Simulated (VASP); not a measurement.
A run of VASP 6.6.1:

The input INCAR:

```
SYSTEM = Cu36Si
  PREC = Accurate
  ENCUT = 520
  EDIFF = 1E-7
  ISMEAR = 1
  SIGMA = 0.1
  LREAL = Auto
  LASPH = .TRUE.
  NELM = 60
  ALGO = Normal
  ISIF = 2
  LWAVE = .FALSE.
  LCHARG = .TRUE.
  GGA = PE
  LELF = .TRUE.
  LVHAR = .TRUE.
  NBANDS = 224
  LUSENCCL = .FALSE.
```

Contents of KPOINTS:

```
Automatic mesh
0
G
  3 3 2
  0 0 0
```

The input POSCAR:

```
Cu36Si
1.0
    0.0000000000      5.4455251000      5.4455251000
    5.4455251000      0.0000000000      5.4455251000
    7.2607001300      7.2607001300      0.0000000000
Cu Si
36 1
Direct
    0.0020067854     -0.0050142088     -0.0047622129
   -0.0067144122     -0.0006015031      0.2485079218
   -0.0138808469      0.0301253776      0.4791754841
    0.0070367870     -0.0073684354      0.7393466062
    0.0020819847      0.3144432297      0.0118022365
    0.0196943358      0.3327480760      0.2374028632
    0.0085082704      0.3343429635      0.4935413852
    0.0040410244      0.3249632437      0.7474598045
    0.0293519903      0.6614214302     -0.0191420934
    0.0070843489      0.6643500734      0.2455556583
   -0.0059422185      0.6683270085      0.5013798167
   -0.0716608578      0.6342488441      0.8080413590
    0.3296354285      0.0040563581     -0.0061684134
    0.3427385726     -0.0061174082      0.2402643641
    0.3368932227      0.0020149572      0.4925259873
    0.3334192693      0.0003948196      0.7456147345
    0.3479669940      0.3247156092     -0.0057517869
    0.3429256988      0.3287195389      0.2441073820
    0.3324983297      0.3331610757      0.4991568217
    0.3320381353      0.3330940482      0.7503119400
    0.3349515366      0.6645050631     -0.0031144379
    0.3100781778      0.6722103806      0.2432179361
    0.1913223208      0.7160807137      0.6025976038
    0.3598002881      0.6550331574      0.7556344983
    0.6766711074      0.0024241005     -0.0134968389
    0.6708739622      0.0034283195      0.2422015740
    0.6630937208     -0.0008481276      0.4969031134
    0.6654161781     -0.0025590737      0.7466248988
    0.6743765629      0.3353042115     -0.0049355433
    0.6662737630      0.3359765067      0.2534880200
    0.6766580692      0.3232985741      0.5036214738
    0.6791965756      0.3261308997      0.7449678272
    0.6291391440      0.6718542166      0.0194036384
    0.7263082857      0.6715811483      0.2079292593
    0.6709670662      0.6653971717      0.4912487689
    0.6643572353      0.6672603529      0.7425843105
    0.4439096241      0.6311450112      0.4087373045
```

Potentials or basis: VASP PAW PBE potentials, release 64 (Cu, Si).

Command:

```console
$ cat potpaw_PBE.64/Cu/POTCAR potpaw_PBE.64/Si/POTCAR > POTCAR
$ mpirun -np 1 vasp_std > vasp.out
```

Hardware: 1 × NVIDIA H100 80GB with 1 thread of AMD EPYC 7R13 Processor (Zen 3), on a shared host.

Question: How long does it take, and how much memory?

Answer: Run time: 11 min on 1 × NVIDIA H100 80GB with 1 thread of AMD EPYC 7R13 Processor (Zen 3), with other jobs on the host, peak memory 2 GiB. Counts: scf iterations 24, k points 10.
